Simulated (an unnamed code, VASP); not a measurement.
# MnBiAu: VASP beside the unnamed code

Contents of POSCAR:

```
MnBiAu
1.0
    2.1810410000      3.7776730000      0.0000000000
   -2.1810410000      3.7776730000      0.0000000000
    0.0000000000      0.0000000000      7.8935950000
Mn Au Bi
2 2 2
Direct
    0.3333000000      0.3334000000      0.2500000000
    0.6666000000      0.6667000000      0.7500000000
    0.0000000000      0.0000000000      0.0000000000
    0.0000000000      0.0000000000      0.5000000000
    0.3333000000      0.3334000000      0.7500000000
    0.6666000000      0.6667000000      0.2500000000
```

Contents of INCAR.step1:

```
ALGO = Normal
EDIFF = 1E-5
ENCUT = 550
GGA = PE
GGA_COMPAT = False
ISMEAR = 0
LASPH = True
LCHARG = False
LREAL = False
LWAVE = True
NBANDS = 48
NELM = 120
PREC = Accurate
SIGMA = 0.0233
```

Contents of INCAR.step2:

```
ALGO = Normal
EDIFF = 1E-6
ENCUT = 550
GGA_COMPAT = False
ISIF = 2
ISMEAR = 0
ISTART = 1
LASPH = True
LCHARG = False
LMIXTAU = True
LREAL = False
LWAVE = False
METAGGA = R2SCAN
NBANDS = 48
NELM = 120
PREC = Accurate
SIGMA = 0.0233
```

KPOINTS

```
k-points
0
Gamma
  7 7 4
```

Input for the unnamed code:

```yaml
crystal:
  lattice:
    - [2.181041, 3.777673, 0.0]
    - [-2.181041, 3.777673, 0.0]
    - [0.0, 0.0, 7.893595]
  atoms:
    - { symbol: Mn, position: [0.3333, 0.3334, 0.25] }
    - { symbol: Mn, position: [0.6666, 0.6667, 0.75] }
    - { symbol: Au, position: [0.0, 0.0, 0.0] }
    - { symbol: Au, position: [0.0, 0.0, 0.5] }
    - { symbol: Bi, position: [0.3333, 0.3334, 0.75] }
    - { symbol: Bi, position: [0.6666, 0.6667, 0.25] }
  symmetry: { tolerance: 0.0003 }
kpoints:
  mp_grid: { grid: [7, 7, 4], shift: [0, 0, 0] }
  band_path:
    path:
      - [0.0, 0.0, 0.0]
      - [0.49999999, -5.0e-08, 0.0]
      - [0.66666661, 0.33333325, 0.0]
      - [0.0, 0.0, 0.0]
      - [0.0, 0.0, 0.5]
      - [0.49999999, -5.0e-08, 0.5]
      - [0.66666661, 0.33333325, 0.5]
      - [0.0, 0.0, 0.5]
      - [0.49999999, -5.0e-08, 0.5]
      - [0.49999999, -5.0e-08, 0.0]
      - [0.66666661, 0.33333325, 0.5]
    npoints: 6
magnetization:
  spin_polarized: false
scf:
  occupations: { method: gaussian, width: 0.0233 }
  lower_state_search: "off"
  max_iter: 200
hamiltonian:
  pseudopotentials: { kind: paw }
  xc: r2scan
basis:
  ecutwfc: 500
  fft_grid_basis: typed
output:
  forces: true
  stress: true
  eigenvalues: true
  bader: true
  populations: true
  elf: true
  write_potential: true
  volumetric_format: npy
  dos:
    e_range: [-12, 8]
    de: 0.05
    projected: { site_lists: { Au: [Au], Bi: [Bi], Mn: [Mn] } }
checkpoint:
  read: saved_state
```

Alike in both runs: task single point; functional r2SCAN; k mesh 7 × 7 × 4; occupations gaussian, width 0.0233 eV; no spin polarisation.

|  | VASP | unnamed code |
| --- | --- | --- |
| version | VASP 6.6.1 | unnamed code |
| potentials or method | VASP PAW PBE potentials, release 64 (Mn_pv, Au, Bi_d) | PAW plane waves |
| plane-wave cutoff (eV) | 550 | 500 |
| valence electrons in the cell | 78 | 98 |

The unnamed code gave:

```
pressure (GPa)                                                : -5.0
traceless stress, the component that is largest in VASP (GPa) : -6.01
```

**Question.** What did VASP give for the same quantities?

**Answer.** Pressure (GPa): -4.8; traceless stress, the component that is largest in VASP (GPa): -6.11.

VASP's potentials were made for PBE, not for r2SCAN. The functional is the same, so the differences come from potentials, cutoffs and numerics. VASP's potentials hold 78 valence electrons a cell and the unnamed code's 98, so a difference there can come from the potentials and not from the codes. The unnamed code's warnings: structure snapped to symmetry.

Neither program's run includes spin-orbit coupling.
